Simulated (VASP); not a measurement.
Here is a VASP 6.6.1 calculation.

INCAR

```
ALGO     = Normal         # electronic algorithm
EDIFF    = 1E-8           # SCF threshold, eV
ENCUT    = 520            # plane-wave cutoff, eV
GGA      = PE             # functional
ISIF     = 2              # what is computed and relaxed
ISMEAR   = -1             # smearing method
LASPH    = T              # aspherical terms in the spheres
LCHARG   = F              # write CHGCAR
LEFG     = T            
LREAL    = F              # projectors in reciprocal space
LWAVE    = F              # write WAVECAR
NBANDS   = 10             # bands
NELM     = 100            # most SCF steps
PREC     = Accurate       # precision mode
SIGMA    = 0.05           # smearing width, eV
```

Contents of KPOINTS:

```
k-points
0
Gamma
  18 18 18
```

File POSCAR:

```
Cl
1.0
    2.9073588998      0.0000000000      0.0000000000
    0.0000000000      2.9073588998      0.0000000000
    0.0000000000      0.0000000000      2.9073588998
Cl
1
Direct
    0.0000000000      0.0000000000      0.0000000000
```

Potentials or basis: VASP PAW PBE potentials, release 64 (Cl).

The run is started by

```sh
$ cat potpaw_PBE.64/Cl/POTCAR > POTCAR
$ mpirun -np 1 vasp_std > vasp.out
```

(1) Estimate the band gap on the k mesh.

(2) What does it give for the pressure?

Answers

(1) zero (an odd number of electrons rules out a gap without spin polarisation).

(2) -1.5 GPa.

Caveat: an odd number of electrons without spin polarisation forces a metal; a magnetic or distorted state may lie lower.

Run time: the VASP run behind this took 19 s (wall time) on one MPI rank of virtual AMD Turin. The host was shared with other jobs, which can slow a run.
